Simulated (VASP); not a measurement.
Here is a VASP 6.6.1 calculation.

INCAR

```
SYSTEM = PbS
PREC = Accurate
ENCUT = 500
EDIFF = 1E-6
ISMEAR = 0
SIGMA = 0.01
LREAL = .FALSE.
LASPH = .TRUE.
NELM = 120
ALGO = Normal
ISIF = 2
LWAVE = .FALSE.
LCHARG = .TRUE.
GGA = PE
LELF = .TRUE.
LVHAR = .TRUE.
NBANDS = 17
GGA_COMPAT = .FALSE.
```

Contents of KPOINTS:

```
Automatic mesh
0
G
  6 6 6
  0 0 0
```

Contents of POSCAR:

```
PbS
1.0
    0.0000000000      3.0039505011      3.0039505011
    3.0039505011      0.0000000000      3.0039505011
    3.0039505011      3.0039505011      0.0000000000
Pb S
1 1
Direct
    0.0000000000      0.0000000000      0.0000000000
    0.5000000000      0.5000000000      0.5000000000
```

Potentials or basis: VASP PAW PBE potentials, release 64 (Pb_d, S).

Run with:

```bash
$ cat potpaw_PBE.64/Pb_d/POTCAR potpaw_PBE.64/S/POTCAR > POTCAR
$ mpirun -np 1 vasp_std > vasp.out
```

(1) Estimate the band gap on the k mesh.

(2) What does it give for the pressure?

Results:

(1) 0.50 eV.

(2) -0.1 GPa.

Caveat: spin-orbit coupling is left out, which moves the levels of the heavy elements.

Timing: the PBE single point behind this (2 atoms in its input) took 9.5 s of wall time on one MPI rank of Intel Xeon 8481C. The host was shared, so the time is rough.
